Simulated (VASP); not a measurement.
# MgS (Fm-3m) in VASP: further runs, part 2 of 2

VASP 6.6.1. The steps go on from the part before.

### 4 Elastic constants, PBEsol

This run uses another cell than the first one, of 16.11 Å³/atom, 1.069 times its volume.

File INCAR:

```
SYSTEM = MgS
PREC = Accurate
ENCUT = 600
EDIFF = 1E-8
ISMEAR = 0
SIGMA = 0.01
LREAL = .FALSE.
LASPH = .TRUE.
NELM = 80
ALGO = Normal
ISIF = 3
LWAVE = .FALSE.
LCHARG = .FALSE.
GGA = PS
NBANDS = 11
IBRION = 6
NFREE = 2
POTIM = 0.015
NSW = 1
```

File KPOINTS:

```
regular mesh
0
G
  8 8 8
  0 0 0
```

File POSCAR:

```
MgS
1.0
    0.0000000000      2.5254140529      2.5254140529
    2.5254140529      0.0000000000      2.5254140529
    2.5254140529      2.5254140529      0.0000000000
Mg S
1 1
Direct
    0.0000000000      0.0000000000      0.0000000000
    0.5000000000      0.5000000000      0.5000000000
```

Potentials or basis: VASP PAW PBE potentials, release 64 (Mg, S).

On the command line:

```console
cat potpaw_PBE.64/Mg/POTCAR potpaw_PBE.64/S/POTCAR > POTCAR
mpirun -np 1 vasp_std > vasp.out
```

OUTCAR:

```text
SYSTEM = MgS
   PREC = Accurate
   ENCUT = 600
   EDIFF = 1E-8
   ISMEAR = 0
   LREAL = .FALSE.
   LASPH = .TRUE.
   NELM = 80
   ISIF = 3
   GGA = PS
   IBRION = 6
   NFREE = 2
   POTIM = 0.015
   NSW = 1

 ion  position               nearest neighbor table
   1  0.000  0.000  0.000-   2 2.53   2 2.53   2 2.53   2 2.53   2 2.53   2 2.53
   2  0.500  0.500  0.500-   1 2.53   1 2.53   1 2.53   1 2.53   1 2.53   1 2.53

  LATTYP: Found a face centered cubic cell.
 ALAT       =     5.0508281058

  Lattice vectors:

 A1 = (   0.0000000000,   2.5254140529,   2.5254140529)
 A2 = (   2.5254140529,   0.0000000000,   2.5254140529)
 A3 = (   2.5254140529,   2.5254140529,   0.0000000000)

[... 760 lines left out ...]
  --------------------------------------------------------------------------------
  x     0.00000     0.00000     0.00000     0.00000     0.00000     0.00000
  y     0.00000     0.00000     0.00000     0.00000     0.00000     0.00000
  z     0.00000     0.00000     0.00000     0.00000     0.00000     0.00000

 INTERNAL STRAIN TENSOR FOR ION    2 for displacements in x,y,z  (eV/Angst):
          X           Y           Z          XY          YZ          ZX
  --------------------------------------------------------------------------------
  x     0.00000     0.00000     0.00000     0.00000     0.00000     0.00000
  y     0.00000     0.00000     0.00000     0.00000     0.00000     0.00000
  z     0.00000     0.00000     0.00000     0.00000     0.00000     0.00000

 Eigenvectors and eigenvalues of the dynamical matrix
 ----------------------------------------------------

   1 f  =    8.872623 THz    55.748332 2PiTHz  295.958835 cm-1    36.694202 meV
             X         Y         Z           dx          dy          dz
      0.000000  0.000000  0.000000     0.687585    0.309760    0.000000
      2.525414  2.525414  2.525414    -0.598760   -0.269744    0.000000
[... 21 lines left out ...]
   6 f/i=    0.001025 THz     0.006441 2PiTHz    0.034192 cm-1     0.004239 meV
             X         Y         Z           dx          dy          dz
      0.000000  0.000000  0.000000    -0.131189   -0.594495   -0.246254
      2.525414  2.525414  2.525414    -0.150650   -0.682687   -0.282785

--------------------------------------------------------------------------------------------------------

 ELASTIC MODULI CONTR FROM IONIC RELAXATION (kBar)
 Direction    XX          YY          ZZ          XY          YZ          ZX
 --------------------------------------------------------------------------------
 XX           0.0000      0.0000      0.0000      0.0000      0.0000      0.0000
 YY           0.0000      0.0000      0.0000      0.0000      0.0000      0.0000
 ZZ           0.0000      0.0000      0.0000      0.0000      0.0000      0.0000
 XY           0.0000      0.0000      0.0000      0.0000      0.0000      0.0000
 YZ           0.0000      0.0000      0.0000      0.0000      0.0000      0.0000
 ZX           0.0000      0.0000      0.0000      0.0000      0.0000      0.0000
 --------------------------------------------------------------------------------

 TOTAL ELASTIC MODULI (kBar)
 Direction    XX          YY          ZZ          XY          YZ          ZX
 --------------------------------------------------------------------------------
 XX        2097.7636    444.7935    444.7935      0.0000      0.0000      0.0000
 YY         444.7935   2097.7636    444.7935     -0.0000     -0.0000      0.0000
 ZZ         444.7935    444.7935   2097.7636     -0.0000     -0.0000     -0.0000
 XY           0.0000     -0.0000     -0.0000    585.8340      0.0000      0.0000
 YZ           0.0000     -0.0000     -0.0000      0.0000    585.8340     -0.0000
 ZX           0.0000      0.0000     -0.0000      0.0000     -0.0000    585.8340
 --------------------------------------------------------------------------------
```

OSZICAR:

```text
N       E                     dE             d eps       ncg     rms          rms(c)
DAV:   1     0.228051798140E+02    0.22805E+02   -0.39730E+03   654   0.670E+02
DAV:   2    -0.793856509857E+01   -0.30744E+02   -0.28701E+02   824   0.107E+02
DAV:   3    -0.936419673767E+01   -0.14256E+01   -0.14227E+01   791   0.234E+01
[... 196 lines left out ...]
DAV:   4    -0.902450742655E+01    0.35022E-04   -0.26652E-04  1615   0.850E-02    0.192E-02
DAV:   5    -0.902450787418E+01   -0.44763E-06   -0.49792E-05  1485   0.425E-02    0.192E-02
DAV:   6    -0.902450639202E+01    0.14822E-05   -0.59044E-06  1508   0.147E-02    0.110E-02
DAV:   7    -0.902450643662E+01   -0.44597E-07   -0.78407E-07  1549   0.551E-03    0.221E-03
DAV:   8    -0.902450641492E+01    0.21696E-07   -0.67050E-08  1490   0.154E-03    0.152E-03
DAV:   9    -0.902450641127E+01    0.36583E-08   -0.59725E-09   823   0.485E-04
  17 F= -.90245064E+01 E0= -.90245064E+01  d E =-.295512E-11
```

It took 4.1 min on 1 thread of AMD EPYC 9R45 (Zen 5), shared host; peak memory 0.24 GiB.

What came out:

```yaml
Elastic_constants_C11_C12_C44: 217, 51, 59 GPa
Voigt_bulk_modulus: 106 GPa
Highest_phonon_frequency_at_Γ_LO-TO_splitting_left_out: 296 cm⁻¹
```

Phonon frequencies in cm⁻¹ (negative: imaginary):
| q point | frequencies |
| --- | --- |
| (0.000, 0.000, 0.000) | 0 0 0 296 296 296 |

Elastic tensor in Voigt notation (GPa, in the Cartesian axes of the cell as first typed):
```
217  51  51   0   0   0
 51 217  51   0   0   0
 51  51 217   0   0   0
  0   0   0  59   0   0
  0   0   0   0  59   0
  0   0   0   0   0  59
```

Clamped-ion elastic tensor (GPa):
```
217  51  51   0   0   0
 51 217  51   0   0   0
 51  51 217   0   0   0
  0   0   0  59   0   0
  0   0   0   0  59   0
  0   0   0   0   0  59
```

Pressure term: the cell is under a pressure of 6.9 GPa, the mean of the first three numbers on the first "in kB" line of OUTCAR. By convention, VASP's IBRION = 6 tables give the curvature of the energy in logarithmic strain, while the moduli and stability follow from the slopes of stress against strain. In a stressed cell the two differ by the pressure in the nine constants of the upper-left block (C11, C12, …, C33). So 6.9 GPa was added to those nine, and the others, such as C44, are unchanged. That makes C11 217 GPa in place of 210, and the Voigt bulk modulus 106 GPa in place of 100. The table in the OUTCAR excerpt is as VASP printed it.

Caveat: the cell is under stress, which shifts elastic constants; the PAW data sets were made with another functional, which shifts forces and pressure a little.

### 5 Elastic constants, PBEsol

This run uses another cell than the first one, of 16.60 Å³/atom, 1.101 times its volume.

File INCAR:

```
PREC     = Accurate       # precision mode
ENCUT    = 600            # plane-wave cutoff, eV
EDIFF    = 1E-8           # SCF threshold, eV
ISMEAR   = 0              # smearing method
SIGMA    = 0.01           # smearing width, eV
LREAL    = False          # projectors in reciprocal space
LASPH    = True           # aspherical terms in the spheres
NELM     = 60             # most SCF steps
ALGO     = Normal         # electronic algorithm
ISIF     = 3              # what is computed and relaxed
LWAVE    = False          # write WAVECAR
LCHARG   = False          # write CHGCAR
GGA      = PS             # functional
NBANDS   = 11             # bands
IBRION   = 6              # ionic algorithm
NFREE    = 2            
POTIM    = 0.015          # step
NSW      = 1              # ionic steps
```

File KPOINTS:

```
Automatic mesh
0
Gamma
  8 8 8
```

File POSCAR:

```
MgS
1.0
    0.0000000000      2.5508461730      2.5508461730
    2.5508461730      0.0000000000      2.5508461730
    2.5508461730      2.5508461730      0.0000000000
Mg S
1 1
Direct
    0.0000000000      0.0000000000      0.0000000000
    0.5000000000      0.5000000000      0.5000000000
```

On the command line:

```console
cat potpaw_PBE.64/Mg/POTCAR potpaw_PBE.64/S/POTCAR > POTCAR
mpirun -np 1 vasp_std > vasp.out
```

Wall time 4.1 min (1 thread of AMD EPYC 9R45 (Zen 5), shared host); peak memory 0.25 GiB.

Results (log left out):

* Elastic constants C11, C12, C44: 190, 47, 57 GPa
* Voigt bulk modulus: 95 GPa
* Highest phonon frequency at Γ, LO-TO splitting left out: 275 cm⁻¹

Phonon frequencies in cm⁻¹ (negative: imaginary):
```tsv
q point	frequencies
(0.000, 0.000, 0.000)	0 0 0 275 275 275
```

Elastic tensor in Voigt notation (GPa, in the Cartesian axes of the cell as first typed):
```
190  47  47   0   0   0
 47 190  47   0   0   0
 47  47 190   0   0   0
  0   0   0  57   0   0
  0   0   0   0  57   0
  0   0   0   0   0  57
```

Clamped-ion elastic tensor (GPa):
```
190  47  47   0   0   0
 47 190  47   0   0   0
 47  47 190   0   0   0
  0   0   0  57   0   0
  0   0   0   0  57   0
  0   0   0   0   0  57
```

Pressure term: here the cell is under a pressure of 3.9 GPa, so 3.9 GPa was added to the nine constants of the upper-left block (C11, C12, …, C33). That makes C11 190 GPa in place of 186, and the Voigt bulk modulus 95 GPa in place of 91.

Caveat: the cell is under stress, which shifts elastic constants; the PAW data sets were made with another functional, which shifts forces and pressure a little.

### 6 Elastic constants, PBEsol

This run uses another cell than the first one, of 16.97 Å³/atom, 1.126 times its volume.

File INCAR:

```
ALGO = Normal ; EDIFF = 1E-8
ENCUT = 600 ; GGA = PS
IBRION = 6 ; ISIF = 3
ISMEAR = 0 ; LASPH = T
LCHARG = F ; LREAL = F
LWAVE = F ; NBANDS = 11
NELM = 60 ; NFREE = 2
NSW = 1 ; POTIM = 0.015
PREC = Accurate ; SIGMA = 0.01
```

File KPOINTS:

```
k-points
0
Gamma
  8 8 8
```

File POSCAR:

```
MgS
1.0
    0.0000000000      2.5699591636      2.5699591636
    2.5699591636      0.0000000000      2.5699591636
    2.5699591636      2.5699591636      0.0000000000
Mg S
1 1
Direct
    0.0000000000      0.0000000000      0.0000000000
    0.5000000000      0.5000000000      0.5000000000
```

Potentials or basis: VASP PAW PBE potentials, release 64 (Mg, S).

On the command line:

```console
cat potpaw_PBE.64/Mg/POTCAR potpaw_PBE.64/S/POTCAR > POTCAR
mpirun -np 1 vasp_std > vasp.out
```

OUTCAR:

```text
EDIFF = 1E-8
   ENCUT = 600
   GGA = PS
   IBRION = 6
   ISIF = 3
   ISMEAR = 0
   LASPH = T
   LREAL = F
   NELM = 60
   NFREE = 2
   NSW = 1
   POTIM = 0.015
   PREC = Accurate

 ion  position               nearest neighbor table
   1  0.000  0.000  0.000-   2 2.57   2 2.57   2 2.57   2 2.57   2 2.57   2 2.57
   2  0.500  0.500  0.500-   1 2.57   1 2.57   1 2.57   1 2.57   1 2.57   1 2.57

  LATTYP: Found a face centered cubic cell.
 ALAT       =     5.1399183272

  Lattice vectors:

 A1 = (   0.0000000000,   2.5699591636,   2.5699591636)
 A2 = (   2.5699591636,   0.0000000000,   2.5699591636)
 A3 = (   2.5699591636,   2.5699591636,   0.0000000000)

Analysis of symmetry for initial positions (statically):
=====================================================================
 Subroutine PRICEL returns:
 Original cell was already a primitive cell.

 Routine SETGRP: Setting up the symmetry group for a
 face centered cubic supercell.

 Subroutine GETGRP returns: Found 48 space group operations
 (whereof 48 operations were pure point group operations)
 out of a pool of 48 trial point group operations.

The static configuration has the point symmetry O_h .

Analysis of symmetry for dynamics (positions and initial velocities):
=====================================================================
 Subroutine PRICEL returns:
 Original cell was already a primitive cell.

 Routine SETGRP: Setting up the symmetry group for a
 face centered cubic supercell.

[... 707 lines left out ...]
      8      11.8389      0.00000
      9      14.3606      0.00000
     10      14.3613      0.00000
     11      16.3918      0.00000
[... 351 lines left out ...]
  FREE ENERGIE OF THE ION-ELECTRON SYSTEM (eV)
  ---------------------------------------------------
  free  energy   TOTEN  =        -9.0707952896 eV

  energy  without entropy=       -9.0707952896  energy(sigma->0) =       -9.07079529

 INTERNAL STRAIN TENSORS FROM STRAINED CELLS
 ============================================

 INTERNAL STRAIN TENSOR FOR ION    1 for displacements in x,y,z  (eV/Angst):
          X           Y           Z          XY          YZ          ZX
  --------------------------------------------------------------------------------
  x     0.00000    -0.00000     0.00000     0.00000     0.00000    -0.00000
  y     0.00000     0.00000     0.00000     0.00000    -0.00000    -0.00000
  z     0.00000     0.00000     0.00000    -0.00000     0.00000    -0.00000

 INTERNAL STRAIN TENSORS FROM DISPLACED ATOMS
 ============================================

 INTERNAL STRAIN TENSOR FOR ION    1 for displacements in x,y,z  (eV/Angst):
          X           Y           Z          XY          YZ          ZX
  --------------------------------------------------------------------------------
  x     0.00000     0.00000     0.00000     0.00000     0.00000     0.00000
  y     0.00000     0.00000     0.00000     0.00000     0.00000     0.00000
  z     0.00000     0.00000     0.00000     0.00000     0.00000     0.00000

 INTERNAL STRAIN TENSOR FOR ION    2 for displacements in x,y,z  (eV/Angst):
          X           Y           Z          XY          YZ          ZX
  --------------------------------------------------------------------------------
  x     0.00000     0.00000     0.00000     0.00000     0.00000     0.00000
  y     0.00000     0.00000     0.00000     0.00000     0.00000     0.00000
  z     0.00000     0.00000     0.00000     0.00000     0.00000     0.00000

 Eigenvectors and eigenvalues of the dynamical matrix
 ----------------------------------------------------

   1 f  =    7.791022 THz    48.952435 2PiTHz  259.880520 cm-1    32.221063 meV
             X         Y         Z           dx          dy          dz
      0.000000  0.000000  0.000000     0.000000    0.754142    0.000000
      2.569959  2.569959  2.569959     0.000000   -0.656712    0.000000
[... 21 lines left out ...]
   6 f/i=    0.000855 THz     0.005370 2PiTHz    0.028507 cm-1     0.003534 meV
             X         Y         Z           dx          dy          dz
      0.000000  0.000000  0.000000     0.000000    0.000000   -0.656712
      2.569959  2.569959  2.569959     0.000000    0.000000   -0.754142

--------------------------------------------------------------------------------------------------------

 ELASTIC MODULI CONTR FROM IONIC RELAXATION (kBar)
 Direction    XX          YY          ZZ          XY          YZ          ZX
 --------------------------------------------------------------------------------
 XX           0.0000      0.0000      0.0000      0.0000      0.0000      0.0000
 YY           0.0000      0.0000      0.0000      0.0000      0.0000      0.0000
 ZZ           0.0000      0.0000      0.0000      0.0000      0.0000      0.0000
 XY           0.0000      0.0000      0.0000      0.0000      0.0000      0.0000
 YZ           0.0000      0.0000      0.0000      0.0000      0.0000      0.0000
 ZX           0.0000      0.0000      0.0000      0.0000      0.0000      0.0000
 --------------------------------------------------------------------------------

 TOTAL ELASTIC MODULI (kBar)
 Direction    XX          YY          ZZ          XY          YZ          ZX
 --------------------------------------------------------------------------------
 XX        1698.4584    424.0254    424.0254     -0.0000      0.0000     -0.0000
 YY         424.0254   1698.4584    424.0254      0.0000     -0.0000      0.0000
 ZZ         424.0254    424.0254   1698.4584      0.0000      0.0000      0.0000
 XY          -0.0000      0.0000      0.0000    556.6678      0.0000      0.0000
 YZ           0.0000     -0.0000      0.0000      0.0000    556.6678      0.0000
 ZX          -0.0000      0.0000      0.0000      0.0000      0.0000    556.6678
 --------------------------------------------------------------------------------
```

Run time: 4.1 min. Hardware: 1 thread of AMD EPYC 9R45 (Zen 5), shared host; peak memory 0.25 GiB.

What came out:

```yaml
Elastic_constants_C11_C12_C44: 172, 44, 56 GPa
Voigt_bulk_modulus: 87 GPa
Highest_phonon_frequency_at_Γ_LO-TO_splitting_left_out: 260 cm⁻¹
```

Phonon frequencies in cm⁻¹ (negative: imaginary):
| q point | frequencies |
| --- | --- |
| (0.000, 0.000, 0.000) | 0 0 0 260 260 260 |

Elastic tensor in Voigt notation (GPa, in the Cartesian axes of the cell as first typed):
```
172  44  44   0   0   0
 44 172  44   0   0   0
 44  44 172   0   0   0
  0   0   0  56   0   0
  0   0   0   0  56   0
  0   0   0   0   0  56
```

Clamped-ion elastic tensor (GPa):
```
172  44  44   0   0   0
 44 172  44   0   0   0
 44  44 172   0   0   0
  0   0   0  56   0   0
  0   0   0   0  56   0
  0   0   0   0   0  56
```

Pressure term: here the cell is under a pressure of 1.8 GPa, so 1.8 GPa was added to the nine constants of the upper-left block (C11, C12, …, C33). That makes C11 172 GPa in place of 170, and the Voigt bulk modulus 87 GPa in place of 85. The table in the OUTCAR excerpt is as VASP printed it.

Caveat: the cell is under stress, which shifts elastic constants; the PAW data sets were made with another functional, which shifts forces and pressure a little.
